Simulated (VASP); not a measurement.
Runs of VASP 6.6.1 on InAs. The structure is that of space group F-43m (No. 216), or close to it. The cells are those of the table. 

```csv
task,cell,smearing,gap on the mesh (eV),pressure (GPa)
single point,"a = 4.017 Å, angles 60.0°, 2 atoms",gaussian 0.02 eV,0.66,18.9
single point,"a = 4.236 Å, angles 60.0°, 2 atoms",gaussian 0.01 eV,none,3.1
single point,"a = 4.305 Å, angles 60.0°, 2 atoms",gaussian 0.1 eV,none,0.1
single point,"a = 4.087 Å, angles 60.0°, 2 atoms",gaussian 0.02 eV,(b),12.6
relaxation of cell and atoms,"relaxed to 25 GPa from a = 4.017 Å, angles 60.0°, 2 atoms",gaussian 0.02 eV,0.86,25.0
relaxation of cell and atoms,"relaxed to 12.5 GPa from a = 4.103 Å, angles 60.0°, 2 atoms",gaussian 0.02 eV,(a),12.5
single point,"a = 4.236 Å, angles 60.0°, 2 atoms",gaussian 0.1 eV,none,3.1
```

Alike in all rows: level PBEsol; potentials or basis VASP PAW PBE potentials, release 64 (In_d, As); no spin polarisation; k mesh 10 × 10 × 10; cutoff (eV) 500.

Question: Estimate the missing entries.

Answer: (a) 0.40; (b) 0.41.

Caveats: the PAW data sets were made with another functional, which shifts forces and pressure a little; spin-orbit coupling is left out, which moves the levels of the heavy elements; semilocal functionals underestimate gaps, and a narrow one can read as zero (at least some runs); the cell stands under pressure (at least some runs); the cell is relaxed towards a set pressure, so the run minimises the enthalpy, not the energy (at least some runs).

A k mesh can miss the band edges, and the runs leave out spin-orbit coupling on As, In.

A gap of «none» marks levels without a gap at the run's occupations.

Wall-clock times with 2 atoms in the input: PBEsol single point (5 runs), 14 to 48 s each; PBEsol cell relaxation (2 runs), 67 to 94 s each. They ran on one MPI rank of Intel Xeon (Emerald Rapids) or Intel Xeon 8481C. Launch command: `mpirun -np 1 vasp_std > vasp.out`. This isn't a like-for-like benchmark. The hosts were shared with other jobs.
